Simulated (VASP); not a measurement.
Input of a VASP 6.6.1 run:

POSCAR

```
Te2Mo
1.0
    3.4189067130      0.0000000000      0.0000000000
   -1.7094533565      3.0842292361      0.0000000000
    0.0000000000      0.0000000000     31.5341825584
Mo Te
1 2
Direct
    0.3352583591      0.6705167181      0.2854045759
    0.6657041538      0.3314083076      0.3429609935
    0.6657041538      0.3314083076      0.2278481583
```

The input INCAR.step1:

```
SYSTEM = Te2Mo
PREC = Accurate ; ENCUT = 520
ISMEAR = 0 ; SIGMA = 0.01
LREAL = .FALSE. ; LASPH = .TRUE.
NELM = 80 ; LDIPOL = .TRUE.
IDIPOL = 3 ; DIPOL = 0.5 0.5 0.285
NBANDS = 20 ; GGA = PE
ALGO = Normal ; EDIFF = 1E-4
LWAVE = .TRUE. ; LCHARG = .FALSE.
```

The input INCAR.step2:

```
SYSTEM = Te2Mo
PREC = Accurate ; ENCUT = 520
EDIFF = 1E-6 ; ISMEAR = 0
SIGMA = 0.01 ; LREAL = .FALSE.
LASPH = .TRUE. ; NELM = 80
ALGO = Normal ; ISIF = 2
LWAVE = .FALSE. ; LCHARG = .FALSE.
LDIPOL = .TRUE. ; IDIPOL = 3
DIPOL = 0.5 0.5 0.285 ; METAGGA = R2SCAN
LMIXTAU = .TRUE. ; NBANDS = 20
ISTART = 1
```

Contents of KPOINTS:

```
regular mesh
0
G
  12 12 1
  0 0 0
```

Potentials or basis: VASP PAW PBE potentials, release 64 (Mo_sv, Te).

Command:

```console
$ cat potpaw_PBE.64/Mo_sv/POTCAR potpaw_PBE.64/Te/POTCAR > POTCAR
$ cp INCAR.step1 INCAR
$ mpirun -np 1 vasp_std > vasp.out
$ cp INCAR.step2 INCAR
$ mpirun -np 1 vasp_std > vasp.out
```

(1) Predict the largest force.

(2) Estimate the band gap on the k mesh.

Results:

(1) 0.027 eV/Å.

(2) 1.27 eV (least direct gap 1.30 eV).

Caveat: the cell differs from its parent crystal (uniaxial x strain -4.0%); the PAW data sets were made with another functional, which shifts forces and pressure a little; spin-orbit coupling is left out, which moves the levels of the heavy elements.

Timing: the r2SCAN single point behind this (3 atoms in its input) needed 47 min on one MPI rank of virtual AMD Turin. The host was shared with other jobs, which can slow a run.
